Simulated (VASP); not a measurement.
# BAs (zincblende type) (F-43m) in VASP: a series of runs, part 2 of 2

VASP 6.6.1. Earlier steps stand in the parts before.

### Step 5. Single point, LDA (8.48 Å³/atom)

This run uses another cell than the first one, of 8.48 Å³/atom.

INCAR reads:

```
PREC = Accurate
ENCUT = 500
EDIFF = 1E-6
ISMEAR = -1
SIGMA = 0.05
LREAL = F
LASPH = T
NELM = 120
ALGO = Normal
ISIF = 2
LWAVE = F
LCHARG = F
NBANDS = 11
GGA_COMPAT = F
```

KPOINTS reads:

```
regular mesh
0
Gamma
  15 15 15
```

POSCAR reads:

```
BAs
1.0
    0.0000000000      2.0391998371      2.0391998371
    2.0391998371      0.0000000000      2.0391998371
    2.0391998371      2.0391998371      0.0000000000
B As
1 1
Direct
    0.0000000000      0.0000000000      0.0000000000
    0.2500000000      0.2500000000      0.2500000000
```

Potentials or basis: VASP PAW LDA potentials, release 64 (B, As).

Command:

```console
$ cat potpaw_LDA.64/B/POTCAR potpaw_LDA.64/As/POTCAR > POTCAR
$ mpirun -np 1 vasp_std > vasp.out
```

OUTCAR:

```text
PREC = Accurate
   ENCUT = 500
   EDIFF = 1E-6
   ISMEAR = -1
   LREAL = F
   LASPH = T
   NELM = 120
   ISIF = 2

 ion  position               nearest neighbor table
   1  0.000  0.000  0.000-   2 1.77   2 1.77   2 1.77   2 1.77
   2  0.250  0.250  0.250-   1 1.77   1 1.77   1 1.77   1 1.77

  LATTYP: Found a face centered cubic cell.
 ALAT       =     4.0783996742

  Lattice vectors:

 A1 = (   0.0000000000,   2.0391998371,   2.0391998371)
 A2 = (   2.0391998371,   0.0000000000,   2.0391998371)
 A3 = (   2.0391998371,   2.0391998371,   0.0000000000)

Analysis of symmetry for initial positions (statically):
=====================================================================
 Subroutine PRICEL returns:
 Original cell was already a primitive cell.

 Routine SETGRP: Setting up the symmetry group for a
 face centered cubic supercell.

 Subroutine GETGRP returns: Found 24 space group operations
 (whereof 24 operations were pure point group operations)
 out of a pool of 48 trial point group operations.

The static configuration has the point symmetry T_d .

Analysis of symmetry for dynamics (positions and initial velocities):
=====================================================================
 Subroutine PRICEL returns:
 Original cell was already a primitive cell.

 Routine SETGRP: Setting up the symmetry group for a
 face centered cubic supercell.

 Subroutine GETGRP returns: Found 24 space group operations
 (whereof 24 operations were pure point group operations)
 out of a pool of 48 trial point group operations.

The dynamic configuration has the point symmetry T_d .

 Subroutine INISYM returns: Found 24 space group operations
 (whereof 24 operations are pure point group operations),
 and found     1 'primitive' translations

----------------------------------------------------------------------------------------

                                     Primitive cell

  volume of cell :      16.9594

  direct lattice vectors                    reciprocal lattice vectors
     0.000000000  2.039199837  2.039199837    -0.245194213  0.245194213  0.245194213
     2.039199837  0.000000000  2.039199837     0.245194213 -0.245194213  0.245194213
     2.039199837  2.039199837  0.000000000     0.245194213  0.245194213 -0.245194213

  length of vectors
     2.883864066  2.883864066  2.883864066     0.424688835  0.424688835  0.424688835

  position of ions in fractional coordinates (direct lattice)
     0.000000000  0.000000000  0.000000000
     0.250000000  0.250000000  0.250000000

  ion indices of the primitive-cell ions
   primitive index   ion index
                 1           1
                 2           2

----------------------------------------------------------------------------------------

 KPOINTS: regular mesh

Automatic generation of k-mesh.
 Grid dimensions read from file:
 generate k-points for:   15   15   15

 Generating k-lattice:

  Cartesian coordinates                     Fractional coordinates (reciprocal lattice)
    -0.016346281  0.016346281  0.016346281     0.066666667  0.000000000  0.000000000
     0.016346281 -0.016346281  0.016346281     0.000000000  0.066666667  0.000000000
     0.016346281  0.016346281 -0.016346281     0.000000000  0.000000000  0.066666667

  Length of vectors
     0.028312589  0.028312589  0.028312589

  Shift w.r.t. Gamma in fractional coordinates (k-lattice)
     0.000000000  0.000000000  0.000000000

 Subroutine IBZKPT returns following result:
 ===========================================

 Found    120 irreducible k-points:

 Following reciprocal coordinates:
            Coordinates               Weight
  0.000000  0.000000  0.000000      1.000000
  0.066667  0.000000  0.000000      8.000000
  0.133333  0.000000  0.000000      8.000000
  0.200000  0.000000  0.000000      8.000000
  0.266667  0.000000  0.000000      8.000000
  0.333333  0.000000  0.000000      8.000000
[... 16 lines left out ...]
  0.133333  0.133333  0.000000      6.000000
  0.200000  0.133333  0.000000     24.000000
 [... further k-points ...]
   k-points           NKPTS =    120   k-points in BZ     NKDIM =    120   number of bands    NBANDS=     11
   number of dos      NEDOS =    301   number of ions     NIONS =      2
   total plane-waves  NPLWV =  13824
   dimension x,y,z NGX =    24 NGY =   24 NGZ =   24
   dimension x,y,z NGXF=    48 NGYF=   48 NGZF=   48
   ions per type =               1   1
   NGX,Y,Z   is equivalent  to a cutoff of  13.84, 13.84, 13.84 a.u.
   NGXF,Y,Z  is equivalent  to a cutoff of  27.67, 27.67, 27.67 a.u.
 SYSTEM =  unknown system
   PREC   = accura    normal or accurate (medium, high low for compatibility)
   ISTART =      0    job   : 0-new  1-cont  2-samecut
   ICHARG =      2    charge: 1-file 2-atom 10-const
   ISPIN  =      1    spin polarized calculation?
   LNONCOLLINEAR =      F non collinear calculations
   LSORBIT =      F    spin-orbit coupling
   LASPH  =      T    aspherical Exc in radial PAW
   ENCUT  =  500.0 eV  36.75 Ry    6.06 a.u.   5.26  5.26  5.26*2*pi/ulx,y,z
   NELM   =    120;   NELMIN=  2; NELMDL= -5     # of ELM steps
   EDIFF  = 0.1E-05   stopping-criterion for ELM
   LREAL  =      F    real-space projection
   EDIFFG = 0.1E-04   stopping-criterion for IOM
   NSW    =      0    number of steps for IOM
   IBRION =     -1    ionic relax: 0-MD 1-quasi-New 2-CG
   NFREE  =      0    steps in history (QN), initial steepest desc. (CG)
   ISIF   =      2    stress and relaxation
   ISYM   =      2    0-nonsym 1-usesym 2-fastsym
   POTIM  = 0.5000    time-step for ionic-motion
   TEBEG  =    0.0;   TEEND  =   0.0 temperature during run
   PSTRESS=    0.0 pullay stress
   NELECT =       8.0000    total number of electrons
   NUPDOWN=      -1.0000    fix difference up-down
   EMIN   =  10.00;   EMAX   =-10.00  energy-range for DOS
   EFERMI =   0.00;   METHOD = LEGACY
   ISMEAR =    -1;   SIGMA  =   0.05  broadening in eV -4-tet -1-fermi 0-gaus
   EFERMI_NEDOS =   21; number of points for ismear=-14 and -15
   IALGO  =     38    algorithm
   IMIX   =      4    mixing-type and parameters
     AMIX     =   0.40;   BMIX     =  1.00
     AMIX_MAG =   1.60;   BMIX_MAG =  1.00
  volume/ion in A,a.u.               =       8.48        57.22
  Fermi-wavevector in a.u.,A,eV,Ry     =   1.274388  2.408244 22.096746  1.624065
  Thomas-Fermi vector in A             =   2.407159
   LORBIT       =      0    0 simple, 1 ext, 2 COOP (PROOUT), +10 PAW based schemes
   GGA     = CA    functional components
   LHFCALC =     F    Hartree Fock is set to
   AEXX    =    0.0000 exact exchange contribution
   IVDW    =     0    specifies the selected vdW correction
   LEPSILON=     F    determine dielectric tensor
   LRPA    =     F    only Hartree local field effects (RPA)
 non-spin polarized calculation
  energy-cutoff  :      500.00
  volume of cell :       16.96
 maximum number of plane-waves:       444
 NGX is ok and might be reduce to    24

 number of electron       8.0000000 magnetization

 Free energy of the ion-electron system (eV)
  ---------------------------------------------------
  ext. energy  EPLUGINS =         0.00000000
  ---------------------------------------------------
  free energy    TOTEN  =        -9.51322464 eV

  energy without entropy =       -9.51322134  energy(sigma->0) =       -9.51322299

 E-fermi :  13.0076     XC(G=0): -12.8841

 val. band max:       12.6901627242   @ k =   0.0000   0.0000   0.0000
 cond. band min:      13.3850789786   @ k =   0.4667   0.4667   0.0000
 fundamental gap:      0.6949162544
 Fermi energy:        13.0076403272

 k-point     1 :       0.0000    0.0000    0.0000
  band No.  band energies     occupation
      1      -7.9259      2.00000
      2      12.6902      1.99651
      3      12.6902      1.99651
      4      12.6902      1.99651
      5      16.8649      0.00000
      6      16.8649      0.00000
      7      16.8649      0.00000
      8      23.0983      0.00000
      9      25.9995      0.00000
     10      28.0504      0.00000
     11      28.0504      0.00000
[... 309 lines left out ...]
 k-point    24 :       0.2000    0.1333    0.0000
  band No.  band energies     occupation
      1      -6.9598      2.00000
      2       9.0596      2.00000
      3       9.9527      2.00000
      4      10.9888      2.00000
      5      15.6037      0.00000
      6      20.0690      0.00000
      7      20.4083      0.00000
      8      20.4488      0.00000
      9      25.7910      0.00000
     10      28.1248      0.00000
     11      29.3789      0.00000

 [... further k-points ...]

------------------------ aborting loop because EDIFF is reached ----------------------------------------

  FORCE on cell =-STRESS in cart. coord.  units (eV):
  Direction    XX          YY          ZZ          XY          YZ          ZX
  --------------------------------------------------------------------------------------
  -------------------------------------------------------------------------------------
  Total       17.3071356     17.3071356     17.3071356     -0.0000000     -0.0000000     -0.0000000
  in kB     1635.0326169   1635.0326169   1635.0326169     -0.0000000     -0.0000000     -0.0000000
  external PRESSURE =    1635.0326169 kB  Pullay stress =       0.0000000 kB

 VOLUME and BASIS-vectors are now :
 -----------------------------------------------------------------------------
  energy-cutoff  :      500.00
  volume of cell :       16.96
      direct lattice vectors                 reciprocal lattice vectors
     0.000000000  2.039199837  2.039199837    -0.245194213  0.245194213  0.245194213
     2.039199837  0.000000000  2.039199837     0.245194213 -0.245194213  0.245194213
     2.039199837  2.039199837  0.000000000     0.245194213  0.245194213 -0.245194213

 POSITION                                       TOTAL-FORCE (eV/Angst)
 -----------------------------------------------------------------------------------
      0.00000      0.00000      0.00000        -0.000000      0.000000      0.000000
      1.01960      1.01960      1.01960         0.000000     -0.000000     -0.000000
 -----------------------------------------------------------------------------------
    total drift:                               -0.000000     -0.000000     -0.000000

  FREE ENERGIE OF THE ION-ELECTRON SYSTEM (eV)
  ---------------------------------------------------
  free  energy   TOTEN  =        -9.5132246446 eV

  energy  without entropy=       -9.5132213357  energy(sigma->0) =       -9.51322299
```

stdout:

```text
POSCAR found type information on POSCAR B As
 POSCAR found :  2 types and       2 ions
 scaLAPACK will be used
 LDA part: xc-table for (Slater(with rela. corr.)+CA(PZ))
 , standard interpolation
 POSCAR, INCAR and KPOINTS ok, starting setup
 FFT: planning ... GRIDC
 FFT: planning ... GRID_SOFT
 FFT: planning ... GRID
 WAVECAR not read
 entering main loop
```

Wall time 10 s (1 thread of Intel Xeon 8481C, shared host); peak memory 0.14 GiB.

Results:

```yaml
Free_energy: -9.5132 eV
Pressure: 163.5 GPa
Band_gap_on_the_k_mesh: 0.69 eV (least direct gap 4.13 eV)
```

Caveat: the cell stands under pressure; semilocal functionals underestimate gaps, and a narrow one can read as zero; an odd mesh through Γ misses points on the zone boundary, where band edges can lie.

### Step 6. Summary

```tsv
cell	gap on the mesh (eV)	pressure (GPa)
a = 3.278 Å, angles 60.0°, 2 atoms	1.04	11.5
a = 2.999 Å, angles 60.0°, 2 atoms	0.79	96.3
a = 2.884 Å, angles 60.0°, 2 atoms	0.69	163.5
```

Alike in all rows: task single point; level LDA; potentials or basis VASP PAW LDA potentials, release 64 (B, As); no spin polarisation; k mesh 15 × 15 × 15; cutoff (eV) 500; smearing fermi-dirac 0.05 eV.

Caveats: the cell stands under pressure; an odd mesh through Γ misses points on the zone boundary, where band edges can lie; semilocal functionals underestimate gaps, and a narrow one can read as zero (at least some runs).

Total energies depend on the potentials used, so only differences within one code and one set of settings carry meaning.
